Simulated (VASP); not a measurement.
Set up this calculation in VASP 6.6.1, as the native input.

```
Task                   : single point
Functional             : PBE
Potentials or basis    : VASP PAW PBE potentials, release 64 (C)
Cutoff                 : 600 eV
k mesh                 : 16 × 16 × 16
Occupations            : gaussian, width 0.02 eV
Spin                   : no spin polarisation
Dipole correction      : no
Further INCAR settings : ALGO = Normal; EDIFF = 1e-06; NBANDS = 11
```

The structure of C lies in POSCAR:

```
C
1.0
    0.0000000000      1.7857918744      1.7857918744
    1.7857918744      0.0000000000      1.7857918744
    1.7857918744      1.7857918744      0.0000000000
C
2
Direct
    0.0000000000      0.0000000000      0.0000000000
    0.2500000000      0.2500000000      0.2500000000
```

One way to write it, as run:

INCAR

```
  ALGO = Normal
  EDIFF = 1E-6
  ENCUT = 600
  GGA = PE
  GGA_COMPAT = F
  ISIF = 2
  ISMEAR = 0
  LASPH = T
  LCHARG = F
  LREAL = F
  LWAVE = F
  NBANDS = 11
  NELM = 120
  PREC = Accurate
  SIGMA = 0.02
```

KPOINTS

```
k-points
0
Gamma
  16 16 16
```

Potentials or basis: VASP PAW PBE potentials, release 64 (C).

The run is started by

```bash
$ cat potpaw_PBE.64/C/POTCAR > POTCAR
$ mpirun -np 1 vasp_std > vasp.out
```

Results of the run:

```yaml
Pressure: 0.0 GPa
Band_gap_on_the_k_mesh: 4.12 eV (least direct gap 5.58 eV)
```

It took 20 s on 1 thread of Intel Xeon 8481C, with other jobs on the host, peak memory 0.13 GiB.
